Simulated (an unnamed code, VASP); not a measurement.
## One calculation of Ni, two programs

```
Ni
1.0
    -1.37927    1.37927    1.37927
     1.37927   -1.37927    1.37927
     1.37927    1.37927   -1.37927
Ni
1
Direct
  0.00000 0.00000 0.00000
```

Alike in both runs: task single point; functional LDA; k mesh 18 × 18 × 18; occupations fermi-dirac, width 0.05 eV; collinear spin.

```csv
,VASP,unnamed code
version,VASP 6.6.1,unnamed code
potentials or method,"VASP PAW LDA potentials, release 64 (Ni), cutoff 520 eV","plane waves (420 eV) with PAW, scalar-relativistic"
valence electrons in the cell,10,18
```

VASP gave:

```
pressure (GPa)                                                : -9.9
net moment per atom (μB)                                      : 0.18
size of the moment on the site where the two differ most (μB) : 0.18
```

What did the unnamed code give for the same quantities?

Pressure (GPa): -8.6; net moment per atom (μB): 0.50; size of the moment on the site where the two differ most (μB): 0.51.

The net moments are unlike, so the other rows may belong to different states. LDA's correlation is that of Perdew and Zunger in VASP and of Perdew and Wang (1992) in the unnamed code. Site moments also hang on the region over which each program counts them. VASP's potentials hold 10 valence electrons a cell and the unnamed code's 18, so a difference there can come from the potentials and not from the codes. The unnamed code's warnings: spin hold released.

How long it took:

- unnamed code: 5.2 s of wall time on 2 threads of an AMD EPYC 9R45 (Zen 5).

Each run was timed once on a host shared with other jobs, which can slow it. A time includes anything else that the run computed. The unnamed code was a development build. These times show the scale of the cost.
